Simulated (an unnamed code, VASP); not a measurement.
# Two plane-wave programs on SiC

```xyz
12
Lattice="1.5389 -2.6675 0.0000 1.5389 2.6675 0.0000 0.0000 0.0000 15.1219" Properties=species:S:1:pos:R:3 pbc="T T T"
Si    1.5389    1.7750   12.9746
Si    1.5389   -1.7750    5.4136
Si    1.5389   -0.0037    7.9254
Si    1.5389    0.0037    0.3644
Si    1.5389   -1.7910   10.4529
Si    1.5389    1.7910    2.8919
C     1.5389    0.0213    9.8338
C     1.5389   -0.0213    2.2728
C     1.5389    1.8139   14.8452
C     1.5389   -1.8139    7.2842
C     1.5389   -1.7552   12.3516
C     1.5389    1.7552    4.7906
```

Alike in both runs: task electric field gradients; functional PBE; k mesh 10 × 10 × 2; occupations fermi-dirac, width 0.02 eV; no spin polarisation.

|  | VASP | unnamed code |
| --- | --- | --- |
| version | VASP 6.6.1 | unnamed code |
| potentials or method | VASP PAW PBE potentials, release 64 (Si, C) | plane-wave PAW, scalar-relativistic |
| plane-wave cutoff (eV) | 520 | 420 |
| valence electrons in the cell | 48 | 48 |

|  | VASP | unnamed code | unnamed code less VASP |
| --- | --- | --- | --- |
| gap on the k mesh at the Fermi level (eV) | 1.88 | 1.88 | +0.002 |
| pressure (GPa) | 3.3 | 3.4 | +0.06 |
| traceless stress, the component that is largest in VASP (GPa) | 2.17 | 2.17 | +0.001 |
| rms of the force components (eV/Å) | 0.358 | 0.358 | +0.0003 |
| size of Vzz on the site where it differs most (V/Å²) | 10.3 | 9.5 | -0.78 |

Atom by atom the forces differ by 0.001 eV/Å (rms over components). The functional is the same, so the differences come from potentials, cutoffs and numerics.

Time and hardware:

- unnamed code: 17 s of wall time on 1 thread of an AMD EPYC 9R14 (Zen 4), started by `dft run input.yaml --threads 1 --pin off --max-ram 3072MiB --backend cpu --events-out ev --progress --plain --runs-dir out`.

Each run was timed once on a shared host, so it is rough. A run may also have computed things that aren't shown. The unnamed code was a development build.
